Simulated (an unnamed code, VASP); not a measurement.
## Al: VASP beside the unnamed code

File INCAR:

```
SYSTEM = Al
ALGO     = Fast           ! electronic algorithm
EDIFF    = 1E-7           ! SCF threshold, eV
ENCUT    = 520            ! plane-wave cutoff, eV
GGA      = PS             ! functional
ISIF     = 2              ! what is computed and relaxed
ISMEAR   = 0              ! smearing method
IVDW     = 12             ! dispersion correction
LASPH    = .True.         ! aspherical terms in the spheres
LCHARG   = .True.         ! write CHGCAR
LELF     = .True.         ! ELF
LREAL    = .False.        ! projectors in reciprocal space
LVHAR    = .True.       
LWAVE    = .False.        ! write WAVECAR
NBANDS   = 22             ! bands
NELM     = 60             ! most SCF steps
PREC     = Accurate       ! precision mode
SIGMA    = 0.15           ! smearing width, eV
```

Contents of KPOINTS:

```
k-points
0
Gamma
  14 14 14
  0 0 0
```

The input POSCAR:

```
Al
1.0
   -3.9625552280      3.9625552280      0.0000000000
   -3.9625552280      0.0000000000      3.9625552280
    0.0000000000      3.9625552280      3.9625552280
Al
8
Direct
    0.0210344071     -0.0210344071      0.0210344071
    0.5000000000      0.0000000000      0.0000000000
    0.0000000000      0.5000000000      0.0000000000
    0.0000000000      0.0000000000      0.5000000000
    0.5000000000      0.5000000000      0.0000000000
    0.5000000000      0.0000000000      0.5000000000
    0.0000000000      0.5000000000      0.5000000000
    0.5000000000      0.5000000000      0.5000000000
```

Input for the unnamed code:

```yaml
crystal:
  lattice:
    - [-3.962555228, 3.962555228, 0.0]
    - [-3.962555228, 0.0, 3.962555228]
    - [0.0, 3.962555228, 3.962555228]
  atoms:
    - { symbol: Al, position: [0.0210344071, -0.0210344071, 0.0210344071] }
    - { symbol: Al, position: [0.5, 0.0, 0.0] }
    - { symbol: Al, position: [0.0, 0.5, 0.0] }
    - { symbol: Al, position: [0.0, 0.0, 0.5] }
    - { symbol: Al, position: [0.5, 0.5, 0.0] }
    - { symbol: Al, position: [0.5, 0.0, 0.5] }
    - { symbol: Al, position: [0.0, 0.5, 0.5] }
    - { symbol: Al, position: [0.5, 0.5, 0.5] }
basis:
  ecutwfc: 420
kpoints:
  mp_grid: { grid: [14, 14, 14] }
hamiltonian:
  xc: pbesol
  dispersion: d3bj
scf:
  occupations: { method: gaussian, width: 0.15 }
output:
  forces: true
  stress: true
  eigenvalues: true
```

Alike in both runs: task single point; functional PBEsol; dispersion D3(BJ); k mesh 14 × 14 × 14; occupations gaussian, width 0.15 eV; no spin polarisation.

|  | VASP | unnamed code |
| --- | --- | --- |
| version | VASP 6.6.1 | unnamed code |
| potentials or method | VASP PAW PBE potentials, release 64 (Al) | scalar-relativistic, plane waves, PAW |
| plane-wave cutoff (eV) | 520 | 420 |
| valence electrons in the cell | 24 | 24 |

The unnamed code gave:

| Property | Result |
| --- | --- |
| gap on the k mesh at the Fermi level (eV) | none |
| pressure (GPa) | 0.3 |
| rms of the force components (eV/Å) | 0.247 |

Problem. What did VASP give for the same quantities?

Solution. gap on the k mesh at the Fermi level (eV): none; pressure (GPa): 0.4; rms of the force components (eV/Å): 0.249.

VASP's potentials were made for PBE, not for PBEsol. Atom by atom the forces differ by 0.001 eV/Å (rms over components). A gap of «none» marks a metal or a gap that the smearing closes.

Run times:

|  | VASP | unnamed code |
| --- | --- | --- |
| wall time | not given | 19 s |
| run on | 1 core | 1 thread |
| processor | Intel Xeon 8259CL | Intel Xeon 6975P-C (Granite Rapids) |
| launch command | `mpirun -np 1 vasp_std > vasp.out` | `dft run input.yaml --threads 1 --pin off --max-ram 2560MiB --backend cpu --events-out ev --progress --plain --runs-dir out` |

Each time is that of a single run on a host shared with other jobs, which can slow it. A run may also have computed things that aren't shown. The unnamed code was a development build.
